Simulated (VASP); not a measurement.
A run of VASP 6.6.1 is set up as follows.

The input INCAR:

```
SYSTEM = TmI4
ALGO = Normal ; EDIFF = 1E-6
ENCUT = 500 ; GGA = PE
GGA_COMPAT = .False. ; ISIF = 2
ISMEAR = 0 ; LASPH = .True.
LCHARG = .False. ; LMAXMIX = 6
LREAL = .False. ; LWAVE = .False.
NBANDS = 26 ; NELM = 200
PREC = Accurate ; SIGMA = 0.1
```

The input KPOINTS:

```
k-points
0
Gamma
  4 4 4
  0 0 0
```

File POSCAR:

```
TmI4
1.0
    6.3389504269      0.0000000000      0.0000000000
    0.0000000000      6.3389504269      0.0000000000
    0.0000000000      0.0000000000      6.3389504269
Tm I
1 4
Direct
    0.0000000000      0.0000000000      0.0000000000
    0.2599802885      0.2599802885      0.2599802885
    0.7400197115      0.7400197115      0.2599802885
    0.2599802885      0.7400197115      0.7400197115
    0.7400197115      0.2599802885      0.7400197115
```

Potentials or basis: VASP PAW PBE potentials, release 64 (Tm_3, I), 4f in core.

The run is started by

```sh
$ cat potpaw_PBE.64/Tm_3/POTCAR potpaw_PBE.64/I/POTCAR > POTCAR
$ mpirun -np 1 vasp_std > vasp.out
```

**Question.** Predict the pressure.

**Answer.** 0.0 GPa.

**Question.** What does it give for the band gap on the k mesh?

**Answer.** Zero (an odd number of electrons rules out a gap without spin polarisation).

Forces on the atoms (eV/Å):
```
Tm   0.000  0.000  0.000
I   -0.053 -0.053 -0.053
I    0.053  0.053 -0.053
I   -0.053  0.053  0.053
I    0.053 -0.053  0.053
```

Caveat: spin-orbit coupling is left out, which moves the levels of the heavy elements; the 4f electrons are frozen in the core, so they carry no moment and show no levels; an odd number of electrons without spin polarisation forces a metal; a magnetic or distorted state may lie lower; the run has no spin polarisation. Spin polarisation is off, so any magnetic state and its effect on volume and gap are missing.

Run time: the PBE single point behind this (5 atoms in its input) took 38 s of wall time on one MPI rank of Intel Xeon 6975P-C (Granite Rapids). The host was shared, so the time is rough.
